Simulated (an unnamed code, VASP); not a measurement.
## NaSe3: VASP beside the unnamed code

```
Na Se
1.0
    -2.23317    2.23317    4.98838
     2.23317   -2.23317    4.98838
     2.23317    2.23317   -4.98838
Na Se
1 3
Direct
  0.00000 0.00000 0.00000
  0.50000 0.50000 0.00000
  0.25000 0.75000 0.50000
  0.75000 0.25000 0.50000
```

Alike in both runs: task relaxation of cell and atoms; functional PBE; k mesh 6 × 6 × 6; occupations gaussian, width 0.1 eV; no spin polarisation.

|  | VASP | unnamed code |
| --- | --- | --- |
| version | VASP 6.6.1 | unnamed code |
| potentials or method | VASP PAW PBE potentials, release 64 (Na_pv, Se) | scalar-relativistic, plane waves, PAW |
| plane-wave cutoff (eV) | 600 | 420 |
| valence electrons in the cell | 25 | 57 |

The unnamed code gave:

| Property | Result |
| --- | --- |
| gap on the k mesh at the Fermi level, each at its own relaxed structure (eV) | none |
| relaxed volume (Å³/atom) | 21.67 |
| relaxed length of the cell vector where the two differ most in proportion (Å) | 5.924 |

**Question.** Which values does VASP return?

**Answer.** gap on the k mesh at the Fermi level, each at its own relaxed structure (eV): none; relaxed volume (Å³/atom): 21.70; relaxed length of the cell vector where the two differ most in proportion (Å): 5.958.

A gap of «none» marks a metal or a gap that the smearing closes. VASP's potentials hold 25 valence electrons a cell and the unnamed code's 57, so a difference there can come from the potentials and not from the codes.

How long it took:

- unnamed code: 63 s of wall time on 1 thread of an Arm Neoverse N1, started by `dft run input.yaml --threads 1 --pin off --max-ram 2560MiB --backend cpu --events-out ev --progress --plain --runs-dir out`.

Each time is that of a single run on a host shared with other jobs, which can slow it. The unnamed code's time covers its whole relaxation, of 5 steps. The unnamed code was a development build.
